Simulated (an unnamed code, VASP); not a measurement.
**Ga2SnTe2 in VASP and in the unnamed code**

```
Ga Sn Te
1.0
     5.52817    0.00000    0.00000
     0.00000    5.52817    0.00000
     0.00000    0.00000    4.73799
Ga Sn Te
2 1 2
Direct
  0.50000 0.50000 0.75014
  0.50000 0.50000 0.24986
  0.00000 0.00000 0.00000
  0.50000 0.00000 0.50000
  0.00000 0.50000 0.50000
```

Change from the starting cell: species swapped into the BaAs2Pd2 type (P4/mmm, No. 123).

Alike in both runs: functional PBE; k mesh 8 × 8 × 8; occupations gaussian, width 0.1 eV; no spin polarisation.

The unnamed code relaxed the structure, and its values are those at the end. VASP's run is a single point on that final structure, the one shown.

|  | VASP | unnamed code |
| --- | --- | --- |
| version | VASP 6.6.1 | unnamed code |
| potentials or method | VASP PAW PBE potentials, release 64 (Ga_d, Sn_d, Te) | scalar-relativistic, plane waves, PAW |
| plane-wave cutoff (eV) | 520 | 420 |
| valence electrons in the cell | 52 | 72 |

```tsv
	VASP	unnamed code	unnamed code less VASP
gap on the k mesh at the Fermi level (eV)	none	none	-
pressure (GPa)	0.0	0.0	0.00
```

A gap of «none» marks a metal or a gap that the smearing closes. With one functional, cell and mesh, what is left measures potentials, basis and numerics. VASP's potentials hold 52 valence electrons a cell and the unnamed code's 72, so a difference there can come from the potentials and not from the codes.

Neither program's run includes spin-orbit coupling.

Time and hardware:

- unnamed code: 90 s of wall time on 1 thread of an Intel Xeon 6975P-C (Granite Rapids), started by `dft run input.yaml --threads 1 --pin off --max-ram 2560MiB --backend cpu --events-out ev --progress --plain --runs-dir out`.

Each time is that of a single run on a shared host, so it is rough. The unnamed code's time covers its whole relaxation, of 6 steps. The unnamed code was a development build.
